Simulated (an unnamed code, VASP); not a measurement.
**One calculation of MgO, two programs**

```
CELL_PARAMETERS angstrom
3.29900 0.00000 0.00000
-1.64950 2.85702 0.00000
0.00000 0.00000 28.00000
ATOMIC_POSITIONS crystal
Mg 0.33333 0.66667 0.50511
O 0.66667 0.33333 0.49489
```

Alike in both runs: task single point; functional PBE; dispersion D3(BJ); k mesh 9 × 9 × 1; occupations gaussian, width 0.02 eV; no spin polarisation.

```csv
,VASP,unnamed code
version,VASP 6.6.1,unnamed code
potentials or method,"VASP PAW PBE potentials, release 64 (Mg, O)","scalar-relativistic, plane waves, PAW"
plane-wave cutoff (eV),520,420
valence electrons in the cell,8,16
```

The unnamed code gave:

```
gap on the k mesh at the Fermi level (eV) : 2.68
least direct gap on the mesh (eV)         : 2.90
rms of the force components (eV/Å)        : 0.795
```

**Question.** Which values does VASP return?

**Answer.** gap on the k mesh at the Fermi level (eV): 2.67; least direct gap on the mesh (eV): 2.88; rms of the force components (eV/Å): 0.812.

Atom by atom the forces differ by 0.017 eV/Å (rms over components). VASP's potentials hold 8 valence electrons a cell and the unnamed code's 16, so a difference there can come from the potentials and not from the codes. The unnamed code's warnings: xc potential rough in thin density.

Time and hardware:

|  | VASP | unnamed code |
| --- | --- | --- |
| wall time | not given | 8.4 s |
| run on | 1 core | 1 thread |
| processor | Intel Xeon 8259CL | Arm Neoverse N1 |
| launch command | `mpirun -np 1 vasp_std > vasp.out` | `dft run input.yaml --threads 1 --pin off --max-ram 3072MiB --backend cpu --events-out ev --progress --plain --runs-dir out` |

Each time is that of a single run on a shared host, so it is rough. A time includes anything else that the run computed. The unnamed code was a development build. These times show the scale of the cost.
